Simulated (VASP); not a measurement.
# GaBAs4 (F-43m) in VASP: single point with PBE

Aim: the single point of GaBAs4 with PBE.

Program: VASP 6.6.1. These are calculated values, not measurements. Logs are shortened: lines on timing, memory, paths and dates and some standing lists are left out, and cuts for length are marked.

### Step 1. The cell of the first run

Symmetry: F-43m, No. 216, cubic system. Conventional cell: a = 7.797 Å, b = 7.797 Å, c = 7.797 Å, α = 90.00°, β = 90.00°, γ = 90.00°. Ga (site symmetry -43m) has 12 As at 3.24 Å and 4 B at 3.38 Å within 4.3 Å. Within 4.2 Å of B (site symmetry -43m) lie 12 As at 3.22 Å and 4 Ga at 3.38 Å. As (site symmetry 3m) has 6 As at 2.68 to 2.83 Å and 3 B at 3.22 Å and 3 Ga at 3.24 Å within 3.5 Å.

### Step 2. Single point, PBE

Input file INCAR:

```
SYSTEM = GaBAs4
PREC = Accurate
ENCUT = 500
EDIFF = 1E-6
ISMEAR = 0
SIGMA = 0.1
LREAL = .False.
LASPH = .True.
NELM = 120
ALGO = Normal
ISIF = 2
LWAVE = .False.
LCHARG = .True.
GGA = PE
LELF = .True.
LVHAR = .True.
NBANDS = 27
GGA_COMPAT = .False.
```

Input file KPOINTS:

```
regular mesh
0
Gamma
  4 4 4
  0 0 0
```

Input file POSCAR:

```
GaBAs4
1.0
    0.0000000000      3.8983443388      3.8983443388
    3.8983443388      0.0000000000      3.8983443388
    3.8983443388      3.8983443388      0.0000000000
Ga B As
1 1 4
Direct
    0.0000000000      0.0000000000      0.0000000000
    0.7500000000      0.7500000000      0.7500000000
    0.3784128602      0.8647614193      0.3784128602
    0.3784128602      0.3784128602      0.8647614193
    0.3784128602      0.3784128602      0.3784128602
    0.8647614193      0.3784128602      0.3784128602
```

Potentials or basis: VASP PAW PBE potentials, release 64 (Ga_d, B, As).

Command:

```console
> cat potpaw_PBE.64/Ga_d/POTCAR potpaw_PBE.64/B/POTCAR potpaw_PBE.64/As/POTCAR > POTCAR
> mpirun -np 1 vasp_std > vasp.out
```

OUTCAR:

```text
SYSTEM = GaBAs4
   PREC = Accurate
   ENCUT = 500
   EDIFF = 1E-6
   ISMEAR = 0
   LREAL = .False.
   LASPH = .True.
   NELM = 120
   ISIF = 2
   GGA = PE

 ion  position               nearest neighbor table
   1  0.000  0.000  0.000-
   2  0.750  0.750  0.750-
   3  0.378  0.865  0.378-   4 2.68   5 2.68   6 2.68   4 2.83   5 2.83   6 2.83
   4  0.378  0.378  0.865-   3 2.68   5 2.68   6 2.68   5 2.83   3 2.83   6 2.83
   5  0.378  0.378  0.378-   3 2.68   4 2.68   6 2.68   4 2.83   3 2.83   6 2.83
   6  0.865  0.378  0.378-   3 2.68   4 2.68   5 2.68   5 2.83   4 2.83   3 2.83

  LATTYP: Found a face centered cubic cell.
 ALAT       =     7.7966886776

  Lattice vectors:

 A1 = (   0.0000000000,   3.8983443388,   3.8983443388)
 A2 = (   3.8983443388,   0.0000000000,   3.8983443388)
 A3 = (   3.8983443388,   3.8983443388,   0.0000000000)

Analysis of symmetry for initial positions (statically):
=====================================================================
 Subroutine PRICEL returns:
 Original cell was already a primitive cell.

 Routine SETGRP: Setting up the symmetry group for a
 face centered cubic supercell.

 Subroutine GETGRP returns: Found 24 space group operations
 (whereof 24 operations were pure point group operations)
 out of a pool of 48 trial point group operations.

The static configuration has the point symmetry T_d .

Analysis of symmetry for dynamics (positions and initial velocities):
=====================================================================
 Subroutine PRICEL returns:
 Original cell was already a primitive cell.

 Routine SETGRP: Setting up the symmetry group for a
 face centered cubic supercell.

 Subroutine GETGRP returns: Found 24 space group operations
 (whereof 24 operations were pure point group operations)
 out of a pool of 48 trial point group operations.

The dynamic configuration has the point symmetry T_d .

 Subroutine INISYM returns: Found 24 space group operations
 (whereof 24 operations are pure point group operations),
 and found     1 'primitive' translations

----------------------------------------------------------------------------------------

                                     Primitive cell

  volume of cell :     118.4870

  direct lattice vectors                    reciprocal lattice vectors
     0.000000000  3.898344339  3.898344339    -0.128259578  0.128259578  0.128259578
     3.898344339  0.000000000  3.898344339     0.128259578 -0.128259578  0.128259578
     3.898344339  3.898344339  0.000000000     0.128259578  0.128259578 -0.128259578

  length of vectors
     5.513091435  5.513091435  5.513091435     0.222152106  0.222152106  0.222152106

  position of ions in fractional coordinates (direct lattice)
     0.000000000  0.000000000  0.000000000
     0.750000000  0.750000000  0.750000000
     0.378412860  0.864761419  0.378412860
     0.378412860  0.378412860  0.864761419
     0.378412860  0.378412860  0.378412860
     0.864761419  0.378412860  0.378412860

  ion indices of the primitive-cell ions
   primitive index   ion index
                 1           1
                 2           2
                 3           3
                 4           4
                 5           5
                 6           6

----------------------------------------------------------------------------------------

 KPOINTS: regular mesh

Automatic generation of k-mesh.
 Grid dimensions read from file:
 generate k-points for:    4    4    4

 Generating k-lattice:

  Cartesian coordinates                     Fractional coordinates (reciprocal lattice)
    -0.032064895  0.032064895  0.032064895     0.250000000  0.000000000  0.000000000
     0.032064895 -0.032064895  0.032064895     0.000000000  0.250000000  0.000000000
     0.032064895  0.032064895 -0.032064895     0.000000000  0.000000000  0.250000000

  Length of vectors
     0.055538026  0.055538026  0.055538026

  Shift w.r.t. Gamma in fractional coordinates (k-lattice)
     0.000000000  0.000000000  0.000000000

 Subroutine IBZKPT returns following result:
 ===========================================

 Found      8 irreducible k-points:

 Following reciprocal coordinates:
            Coordinates               Weight
  0.000000  0.000000  0.000000      1.000000
  0.250000  0.000000  0.000000      8.000000
  0.500000  0.000000  0.000000      4.000000
  0.250000  0.250000  0.000000      6.000000
  0.500000  0.250000  0.000000     24.000000
 -0.250000  0.250000  0.000000     12.000000
  0.500000  0.500000  0.000000      3.000000
 -0.250000  0.500000  0.250000      6.000000
   k-points           NKPTS =      8   k-points in BZ     NKDIM =      8   number of bands    NBANDS=     27
   number of dos      NEDOS =    301   number of ions     NIONS =      6
   total plane-waves  NPLWV =  64000
   dimension x,y,z NGX =    40 NGY =   40 NGZ =   40
   dimension x,y,z NGXF=    80 NGYF=   80 NGZF=   80
   ions per type =               1   1   4
   NGX,Y,Z   is equivalent  to a cutoff of  12.06, 12.06, 12.06 a.u.
   NGXF,Y,Z  is equivalent  to a cutoff of  24.12, 24.12, 24.12 a.u.
 SYSTEM =  GaBAs4
   PREC   = accura    normal or accurate (medium, high low for compatibility)
   ISTART =      0    job   : 0-new  1-cont  2-samecut
   ICHARG =      2    charge: 1-file 2-atom 10-const
   ISPIN  =      1    spin polarized calculation?
   LNONCOLLINEAR =      F non collinear calculations
   LSORBIT =      F    spin-orbit coupling
   LASPH  =      T    aspherical Exc in radial PAW
   ENCUT  =  500.0 eV  36.75 Ry    6.06 a.u.  10.05 10.05 10.05*2*pi/ulx,y,z
   NELM   =    120;   NELMIN=  2; NELMDL= -5     # of ELM steps
   EDIFF  = 0.1E-05   stopping-criterion for ELM
   LREAL  =      F    real-space projection
   EDIFFG = 0.1E-04   stopping-criterion for IOM
   NSW    =      0    number of steps for IOM
   IBRION =     -1    ionic relax: 0-MD 1-quasi-New 2-CG
   NFREE  =      0    steps in history (QN), initial steepest desc. (CG)
   ISIF   =      2    stress and relaxation
   ISYM   =      2    0-nonsym 1-usesym 2-fastsym
   POTIM  = 0.5000    time-step for ionic-motion
   TEBEG  =    0.0;   TEEND  =   0.0 temperature during run
   PSTRESS=    0.0 pullay stress
   NELECT =      36.0000    total number of electrons
   NUPDOWN=      -1.0000    fix difference up-down
   EMIN   =  10.00;   EMAX   =-10.00  energy-range for DOS
   EFERMI =   0.00;   METHOD = LEGACY
   ISMEAR =     0;   SIGMA  =   0.10  broadening in eV -4-tet -1-fermi 0-gaus
   EFERMI_NEDOS =   21; number of points for ismear=-14 and -15
   IALGO  =     38    algorithm
   IMIX   =      4    mixing-type and parameters
     AMIX     =   0.40;   BMIX     =  1.00
     AMIX_MAG =   1.60;   BMIX_MAG =  1.00
  volume/ion in A,a.u.               =      19.75       133.26
  Fermi-wavevector in a.u.,A,eV,Ry     =   1.100573  2.079781 16.480201  1.211261
  Thomas-Fermi vector in A             =   2.236986
   LORBIT       =      0    0 simple, 1 ext, 2 COOP (PROOUT), +10 PAW based schemes
   GGA     = PE    functional components
   LHFCALC =     F    Hartree Fock is set to
   AEXX    =    0.0000 exact exchange contribution
   IVDW    =     0    specifies the selected vdW correction
   LEPSILON=     F    determine dielectric tensor
   LRPA    =     F    only Hartree local field effects (RPA)
 non-spin polarized calculation
 Gauss-broadening in eV      SIGMA  =   0.10
  energy-cutoff  :      500.00
  volume of cell :      118.49
 maximum number of plane-waves:      3028
   NGX = 21   NGY = 21   NGZ = 21

 number of electron      36.0000015 magnetization

 Free energy of the ion-electron system (eV)
  ---------------------------------------------------
  ext. energy  EPLUGINS =         0.00000000
  ---------------------------------------------------
  free energy    TOTEN  =       -22.76655755 eV

  energy without entropy =      -22.75657067  energy(sigma->0) =      -22.76156411

 E-fermi :   4.7092     XC(G=0): -10.2118

 val. band max:        4.5811870613   @ k =  -0.2500   0.5000   0.2500
 cond. band min:       4.8040038361   @ k =   0.5000   0.2500   0.0000
 fundamental gap:      0.2228167748
 Fermi energy:         4.7091673201

 k-point     1 :       0.0000    0.0000    0.0000
  band No.  band energies     occupation
      1      -9.8998      2.00000
      2      -9.8998      2.00000
      3      -9.8994      2.00000
      4      -9.8994      2.00000
      5      -9.8994      2.00000
      6      -9.5844      2.00000
[... 19 lines left out ...]
     26       9.2354      0.00000
     27      12.0525      0.00000

 k-point     2 :       0.2500    0.0000    0.0000
  band No.  band energies     occupation
      1      -9.9028      2.00000
      2      -9.9013      2.00000
      3      -9.9013      2.00000
      4      -9.8978      2.00000
      5      -9.8978      2.00000
      6      -9.2587      2.00000
[... 19 lines left out ...]
     26       9.3031      0.00000
     27       9.9550      0.00000

 k-point     3 :       0.5000    0.0000    0.0000
  band No.  band energies     occupation
      1      -9.9045      2.00000
      2      -9.9026      2.00000
      3      -9.9026      2.00000
      4      -9.8964      2.00000
      5      -9.8964      2.00000
      6      -8.7350      2.00000
[... 19 lines left out ...]
     26       9.6946      0.00000
     27       9.6946      0.00000

 k-point     4 :       0.2500    0.2500    0.0000
  band No.  band energies     occupation
      1      -9.9071      2.00000
      2      -9.9034      2.00000
      3      -9.8991      2.00000
      4      -9.8976      2.00000
      5      -9.8976      2.00000
      6      -9.1333      2.00000
[... 19 lines left out ...]
     26       9.1610      0.00000
     27       9.7744      0.00000

 k-point     5 :       0.5000    0.2500    0.0000
  band No.  band energies     occupation
      1      -9.9098      2.00000
      2      -9.9044      2.00000
      3      -9.9004      2.00000
      4      -9.8967      2.00000
      5      -9.8961      2.00000
      6      -8.5332      2.00000
[... 19 lines left out ...]
     26       8.7928      0.00000
     27       9.3822      0.00000

 k-point     6 :      -0.2500    0.2500    0.0000
  band No.  band energies     occupation
      1      -9.9054      2.00000
      2      -9.9037      2.00000
      3      -9.9019      2.00000
      4      -9.8971      2.00000
      5      -9.8970      2.00000
      6      -8.7778      2.00000
[... 19 lines left out ...]
     26       8.8133      0.00000
     27       9.4461      0.00000

 k-point     7 :       0.5000    0.5000    0.0000
  band No.  band energies     occupation
      1      -9.9165      2.00000
      2      -9.9056      2.00000
      3      -9.8984      2.00000
      4      -9.8955      2.00000
      5      -9.8955      2.00000
      6      -8.1512      2.00000
[... 19 lines left out ...]
     26       8.7370      0.00000
     27       8.7370      0.00000

 k-point     8 :      -0.2500    0.5000    0.2500
  band No.  band energies     occupation
      1      -9.9121      2.00000
      2      -9.9045      2.00000
      3      -9.9004      2.00000
      4      -9.8971      2.00000
      5      -9.8955      2.00000
      6      -8.1404      2.00000
[... 19 lines left out ...]
     26       8.2593      0.00000
     27       8.3307      0.00000

------------------------ aborting loop because EDIFF is reached ----------------------------------------

  FORCE on cell =-STRESS in cart. coord.  units (eV):
  Direction    XX          YY          ZZ          XY          YZ          ZX
  --------------------------------------------------------------------------------------
  -------------------------------------------------------------------------------------
  Total        0.0563411      0.0563411      0.0563411      0.0000000      0.0000000      0.0000000
  in kB        0.7618425      0.7618425      0.7618425      0.0000000      0.0000000      0.0000000
  external PRESSURE =       0.7618425 kB  Pullay stress =       0.0000000 kB

 VOLUME and BASIS-vectors are now :
 -----------------------------------------------------------------------------
  energy-cutoff  :      500.00
  volume of cell :      118.49
      direct lattice vectors                 reciprocal lattice vectors
     0.000000000  3.898344339  3.898344339    -0.128259578  0.128259578  0.128259578
     3.898344339  0.000000000  3.898344339     0.128259578 -0.128259578  0.128259578
     3.898344339  3.898344339  0.000000000     0.128259578  0.128259578 -0.128259578

 POSITION                                       TOTAL-FORCE (eV/Angst)
 -----------------------------------------------------------------------------------
      0.00000      0.00000      0.00000        -0.000000     -0.000000     -0.000000
      5.84752      5.84752      5.84752        -0.000000     -0.000000     -0.000000
      4.84632      2.95037      4.84632        -0.027685      0.027685     -0.027685
      4.84632      4.84632      2.95037        -0.027685     -0.027685      0.027685
      2.95037      2.95037      2.95037         0.027685      0.027685      0.027685
      2.95037      4.84632      4.84632         0.027685     -0.027685     -0.027685
 -----------------------------------------------------------------------------------
    total drift:                                0.000000      0.000000     -0.000000

  FREE ENERGIE OF THE ION-ELECTRON SYSTEM (eV)
  ---------------------------------------------------
  free  energy   TOTEN  =       -22.7665575489 eV

  energy  without entropy=      -22.7565706706  energy(sigma->0) =      -22.76156411
```

Run time: 37 s. Hardware: 1 thread of Intel Xeon 8481C, shared host; peak memory 0.25 GiB.

What came out:

- Free energy: -22.7666 eV
- Pressure: 0.1 GPa
- Largest force: 0.048 eV/Å
- Band gap on the k mesh: zero (bands 18 and 19 overlap by 1.52 eV)

Forces on the atoms (eV/Å):
```
Ga   0.000  0.000  0.000
B    0.000  0.000  0.000
As  -0.028  0.028 -0.028
As  -0.028 -0.028  0.028
As   0.028  0.028  0.028
As   0.028 -0.028 -0.028
```

The gap in the log of VASP goes by the Fermi energy; the results here count the filled bands.